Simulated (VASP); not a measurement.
# TiTe2 (P-3m1) in VASP: single point with PBE+D3(BJ)

Aim: the single point of TiTe2 with PBE+D3(BJ).

Everything below comes from runs of VASP 6.6.1. Logs are shortened: lines on timing, memory, paths and dates and some standing lists are left out, and cuts for length are marked.

### 1 The cell of the first run

Symmetry: P-3m1, No. 164, trigonal system. Conventional cell: a = 3.696 Å, b = 3.696 Å, c = 6.388 Å, α = 90.00°, β = 90.00°, γ = 120.00°. Within 3.7 Å of Ti (site symmetry -3m) lie 6 Te at 2.75 Å and 6 Ti at 3.70 Å. Te (site symmetry 3m) has 3 Ti at 2.75 Å and 9 Te at 3.62 to 3.70 Å within 3.7 Å.

### 2 Single point, PBE+D3(BJ)

Input file POSCAR:

```
TiTe2
1.0
    3.6956195334      0.0000000000      0.0000000000
   -1.8478097667      3.2005003986      0.0000000000
    0.0000000000      0.0000000000      6.3881007918
Ti Te
1 2
Direct
    0.0000000000      0.0000000000      0.0000000000
    0.6666666667      0.3333333333      0.2711092180
    0.3333333333      0.6666666667      0.7288907820
```

Input file INCAR.step1:

```
  ALGO = Normal
  EDIFF = 1E-6
  ENCUT = 400
  GGA = PE
  GGA_COMPAT = False
  ISIF = 2
  ISMEAR = 0
  IVDW = 12
  LASPH = True
  LCHARG = True
  LMAXMIX = 4
  LORBIT = 11
  LREAL = False
  LWAVE = False
  NBANDS = 19
  NEDOS = 2001
  NELM = 120
  PREC = Accurate
  SIGMA = 0.03
```

Input file KPOINTS.step1:

```
k-points
0
Gamma
  18 18 10
```

Input file INCAR.step2:

```
  ALGO = Normal
  EDIFF = 1E-6
  ENCUT = 400
  GGA = PE
  GGA_COMPAT = False
  ICHARG = 11
  ISIF = 2
  ISMEAR = -5
  IVDW = 12
  LASPH = True
  LCHARG = False
  LMAXMIX = 4
  LORBIT = 11
  LREAL = False
  LWAVE = False
  NEDOS = 1001
  NELM = 120
  PREC = Accurate
  SIGMA = 0.03
```

Input file KPOINTS.step2:

```
k-points
0
Gamma
  27 27 15
```

Potentials or basis: VASP PAW PBE potentials, release 64 (Ti_sv, Te).

Started as:

```bash
$ cat potpaw_PBE.64/Ti_sv/POTCAR potpaw_PBE.64/Te/POTCAR > POTCAR
$ cp INCAR.step1 INCAR
$ cp KPOINTS.step1 KPOINTS
$ mpirun -np 1 vasp_std > vasp.out
$ cp INCAR.step2 INCAR
$ cp KPOINTS.step2 KPOINTS
$ mpirun -np 1 vasp_std > vasp.out
```

OUTCAR:

```text
EDIFF = 1E-6
   ENCUT = 400
   GGA = PE
   ICHARG = 11
   ISIF = 2
   ISMEAR = -5
   IVDW = 12
   LASPH = True
   LORBIT = 11
   LREAL = False
   NELM = 120
   PREC = Accurate
 IVDW          = 12

 ion  position               nearest neighbor table
   1  0.000  0.000  0.000-   2 2.75   3 2.75   3 2.75   2 2.75   2 2.75   3 2.75
   2  0.667  0.333  0.271-   1 2.75   1 2.75   1 2.75   3 3.62   3 3.62   3 3.62
   3  0.333  0.667  0.729-   1 2.75   1 2.75   1 2.75   2 3.62   2 3.62   2 3.62

  LATTYP: Found a hexagonal cell.
 ALAT       =     3.6956195334
 C/A-ratio  =     1.7285601870

  Lattice vectors:

 A1 = (   3.6956195334,   0.0000000000,   0.0000000000)
 A2 = (  -1.8478097667,   3.2005003986,   0.0000000000)
 A3 = (   0.0000000000,   0.0000000000,   6.3881007918)

Analysis of symmetry for initial positions (statically):
=====================================================================
 Subroutine PRICEL returns:
 Original cell was already a primitive cell.

 Routine SETGRP: Setting up the symmetry group for a
 hexagonal supercell.

 Subroutine GETGRP returns: Found 12 space group operations
 (whereof 12 operations were pure point group operations)
 out of a pool of 24 trial point group operations.

The static configuration has the point symmetry D_3d.

Analysis of symmetry for dynamics (positions and initial velocities):
=====================================================================
 Subroutine PRICEL returns:
 Original cell was already a primitive cell.

 Routine SETGRP: Setting up the symmetry group for a
 hexagonal supercell.

 Subroutine GETGRP returns: Found 12 space group operations
 (whereof 12 operations were pure point group operations)
 out of a pool of 24 trial point group operations.

The dynamic configuration has the point symmetry D_3d.

 Subroutine INISYM returns: Found 12 space group operations
 (whereof 12 operations are pure point group operations),
 and found     1 'primitive' translations

----------------------------------------------------------------------------------------

                                     Primitive cell

  volume of cell :      75.5574

  direct lattice vectors                    reciprocal lattice vectors
     3.695619533  0.000000000  0.000000000     0.270590625  0.156225570  0.000000000
    -1.847809767  3.200500399  0.000000000     0.000000000  0.312451141  0.000000000
     0.000000000  0.000000000  6.388100792     0.000000000  0.000000000  0.156541049

  length of vectors
     3.695619533  3.695619533  6.388100792     0.312451141  0.312451141  0.156541049

  position of ions in fractional coordinates (direct lattice)
     0.000000000  0.000000000  0.000000000
     0.666666667  0.333333333  0.271109218
     0.333333333  0.666666667  0.728890782

  ion indices of the primitive-cell ions
   primitive index   ion index
                 1           1
                 2           2
                 3           3

----------------------------------------------------------------------------------------

 KPOINTS: k-points

Automatic generation of k-mesh.
 Grid dimensions read from file:
 generate k-points for:   27   27   15

 Generating k-lattice:

  Cartesian coordinates                     Fractional coordinates (reciprocal lattice)
     0.010021875  0.005786132  0.000000000     0.037037037  0.000000000  0.000000000
     0.000000000  0.011572264  0.000000000     0.000000000  0.037037037  0.000000000
     0.000000000  0.000000000  0.010436070     0.000000000  0.000000000  0.066666667

  Length of vectors
     0.011572264  0.011572264  0.010436070

  Shift w.r.t. Gamma in fractional coordinates (k-lattice)
     0.000000000  0.000000000  0.000000000

 TETIRR: Found  16224 inequivalent tetrahedra from    65610

 Subroutine IBZKPT returns following result:
 ===========================================

 Found   1027 irreducible k-points:

 Following reciprocal coordinates:
            Coordinates               Weight
  0.000000  0.000000  0.000000      1.000000
  0.037037 -0.000000  0.000000      6.000000
  0.074074 -0.000000  0.000000      6.000000
  0.111111 -0.000000  0.000000      6.000000
  0.148148  0.000000  0.000000      6.000000
  0.185185 -0.000000  0.000000      6.000000
[... 16 lines left out ...]
  0.333333  0.037037  0.000000     12.000000
  0.370370  0.037037  0.000000     12.000000
 [... further k-points ...]
   k-points           NKPTS =   1027   k-points in BZ     NKDIM =   1027   number of bands    NBANDS=     16
   number of dos      NEDOS =   1001   number of ions     NIONS =      3
   total plane-waves  NPLWV =  24192
   dimension x,y,z NGX =    24 NGY =   24 NGZ =   42
   dimension x,y,z NGXF=    48 NGYF=   48 NGZF=   84
   ions per type =               1   2
   NGX,Y,Z   is equivalent  to a cutoff of  10.80, 10.80, 10.93 a.u.
   NGXF,Y,Z  is equivalent  to a cutoff of  21.59, 21.59, 21.86 a.u.
 SYSTEM =  unknown system
   PREC   = accura    normal or accurate (medium, high low for compatibility)
   ISTART =      0    job   : 0-new  1-cont  2-samecut
   ICHARG =     11    charge: 1-file 2-atom 10-const
   ISPIN  =      1    spin polarized calculation?
   LNONCOLLINEAR =      F non collinear calculations
   LSORBIT =      F    spin-orbit coupling
   LASPH  =      T    aspherical Exc in radial PAW
   ENCUT  =  400.0 eV  29.40 Ry    5.42 a.u.   6.03  6.03 10.42*2*pi/ulx,y,z
   NELM   =    120;   NELMIN=  2; NELMDL=  0     # of ELM steps
   EDIFF  = 0.1E-05   stopping-criterion for ELM
   LREAL  =      F    real-space projection
   EDIFFG = 0.1E-04   stopping-criterion for IOM
   NSW    =      0    number of steps for IOM
   IBRION =     -1    ionic relax: 0-MD 1-quasi-New 2-CG
   NFREE  =      0    steps in history (QN), initial steepest desc. (CG)
   ISIF   =      2    stress and relaxation
   ISYM   =      2    0-nonsym 1-usesym 2-fastsym
   POTIM  = 0.5000    time-step for ionic-motion
   TEBEG  =    0.0;   TEEND  =   0.0 temperature during run
   PSTRESS=    0.0 pullay stress
   NELECT =      24.0000    total number of electrons
   NUPDOWN=      -1.0000    fix difference up-down
   EMIN   =  10.00;   EMAX   =-10.00  energy-range for DOS
   EFERMI =   0.00;   METHOD = LEGACY
   ISMEAR =    -5;   SIGMA  =   0.03  broadening in eV -4-tet -1-fermi 0-gaus
   EFERMI_NEDOS =   21; number of points for ismear=-14 and -15
   IALGO  =     38    algorithm
   IMIX   =      4    mixing-type and parameters
     AMIX     =   0.40;   BMIX     =  1.00
     AMIX_MAG =   1.60;   BMIX_MAG =  1.00
  volume/ion in A,a.u.               =      25.19       169.96
  Fermi-wavevector in a.u.,A,eV,Ry     =   1.116999  2.110823 16.975822  1.247688
  Thomas-Fermi vector in A             =   2.253618
   LORBIT       =     11    0 simple, 1 ext, 2 COOP (PROOUT), +10 PAW based schemes
   GGA     = PE    functional components
   LHFCALC =     F    Hartree Fock is set to
   AEXX    =    0.0000 exact exchange contribution
   IVDW    =    12    specifies the selected vdW correction
   LEPSILON=     F    determine dielectric tensor
   LRPA    =     F    only Hartree local field effects (RPA)
 non-spin polarized calculation
 Fermi weights with tetrahedron method with Bloechl corrections
  energy-cutoff  :      400.00
  volume of cell :       75.56
 maximum number of plane-waves:      1406

 number of electron      23.9999990 magnetization

 Free energy of the ion-electron system (eV)
  ---------------------------------------------------
  ext. energy  EPLUGINS =         0.00000000
  ---------------------------------------------------
  free energy    TOTEN  =       -16.14114094 eV

  energy without entropy =      -16.14114094  energy(sigma->0) =      -16.14114094

 E-fermi :   7.6212     XC(G=0): -10.1706

 val. band max:        7.6438590968   @ k =   0.0370   0.0370   0.4000
 cond. band min:       7.5984475026   @ k =   0.0000   0.3704   0.4000
 fundamental gap:     -0.0454115942
 Fermi energy:         7.6212139003

 k-point     1 :       0.0000    0.0000    0.0000
  band No.  band energies     occupation
      1     -49.7706      2.00000
      2     -26.0426      2.00000
      3     -26.0426      2.00000
      4     -26.0093      2.00000
      5      -5.1674      2.00000
      6      -3.4753      2.00000
[... 8 lines left out ...]
     15       8.8811      0.00000
     16      10.6989      0.00000

 k-point     2 :       0.0370   -0.0000    0.0000
  band No.  band energies     occupation
      1     -49.7708      2.00000
      2     -26.0433      2.00000
      3     -26.0427      2.00000
      4     -26.0092      2.00000
      5      -5.1509      2.00000
      6      -3.4662      2.00000
[... 8 lines left out ...]
     15       8.9038      0.00000
     16      10.6398      0.00000

 k-point     3 :       0.0741   -0.0000    0.0000
  band No.  band energies     occupation
      1     -49.7707      2.00000
      2     -26.0454      2.00000
      3     -26.0432      2.00000
      4     -26.0087      2.00000
      5      -5.1011      2.00000
      6      -3.4391      2.00000
[... 8 lines left out ...]
     15       8.9497      0.00000
     16      10.5251      0.00000
[... 362 lines left out ...]
 k-point    23 :       0.3333    0.0370    0.0000
  band No.  band energies     occupation
      1     -49.7679      2.00000
      2     -26.0852      2.00000
      3     -26.0528      2.00000
      4     -25.9992      2.00000
      5      -3.8495      2.00000
      6      -2.9154      2.00000
[... 8 lines left out ...]
     15       9.0674      0.00000
     16      10.5105      0.00000

 k-point    24 :       0.3704    0.0370    0.0000
  band No.  band energies     occupation
      1     -49.7677      2.00000
      2     -26.0897      2.00000
      3     -26.0538      2.00000
      4     -25.9981      2.00000
      5      -3.6295      2.00000
      6      -2.8798      2.00000
[... 8 lines left out ...]
     15       9.1394      0.00000
     16      10.3446      0.00000

 [... further k-points ...]

------------------------ aborting loop because EDIFF is reached ----------------------------------------

 Edisp (eV)   -1.56742

 E8    (eV) :    -0.7260

  FORCE on cell =-STRESS in cart. coord.  units (eV):
  Direction    XX          YY          ZZ          XY          YZ          ZX
  --------------------------------------------------------------------------------------
  -------------------------------------------------------------------------------------
  Total      -0.04874    -0.04874    -0.10643     0.00000     0.00000     0.00000
  in kB      -1.03346    -1.03346    -2.25693     0.00000     0.00000     0.00000
  external pressure =       -1.44 kB  Pullay stress =        0.00 kB

 VOLUME and BASIS-vectors are now :
 -----------------------------------------------------------------------------
  energy-cutoff  :      400.00
  volume of cell :       75.56
      direct lattice vectors                 reciprocal lattice vectors
     3.695619533  0.000000000  0.000000000     0.270590625  0.156225570  0.000000000
    -1.847809767  3.200500399  0.000000000     0.000000000  0.312451141  0.000000000
     0.000000000  0.000000000  6.388100792     0.000000000  0.000000000  0.156541049

 POSITION                                       TOTAL-FORCE (eV/Angst)
 -----------------------------------------------------------------------------------
      0.00000      0.00000      0.00000         0.000000      0.000000     -0.000000
      1.84781      1.06683      1.73187        -0.000000     -0.000000      0.003990
     -0.00000      2.13367      4.65623         0.000000      0.000000     -0.003990
 -----------------------------------------------------------------------------------
    total drift:                                0.000000     -0.000000     -0.000000

  FREE ENERGIE OF THE ION-ELECTRON SYSTEM (eV)
  ---------------------------------------------------
  free  energy   TOTEN  =       -17.7085584469 eV

  energy  without entropy=      -17.7085584469  energy(sigma->0) =      -17.70855845

 total charge

# of ion       s       p       d       tot
------------------------------------------
    1        2.167   6.127   1.906  10.199
    2        1.385   2.000   0.044   3.430
    3        1.385   2.000   0.044   3.430
--------------------------------------------------
tot          4.936  10.128   1.995  17.059
```

Run time: 6.1 min. Hardware: 1 thread of Oxide Virtual Turin-like, shared host; peak memory 0.89 GiB.

What came out:

* Valence electrons inside the program's atomic spheres: Ti 10.20; Te 3.43
* Dispersion energy per atom: -0.522 eV

Levels at points of the mesh, in eV from the Fermi level:
| k point | band 9 | band 10 | band 11 | band 12 | band 13 | band 14 | band 15 | band 16 |
| --- | --- | --- | --- | --- | --- | --- | --- | --- |
| (0.00, 0.00, 0.00) | -1.63 | 0.22 | 0.42 | 0.42 | 0.68 | 1.26 | 1.26 | 3.08 |

Caveat: spin-orbit coupling is left out, which moves the levels of the heavy elements.
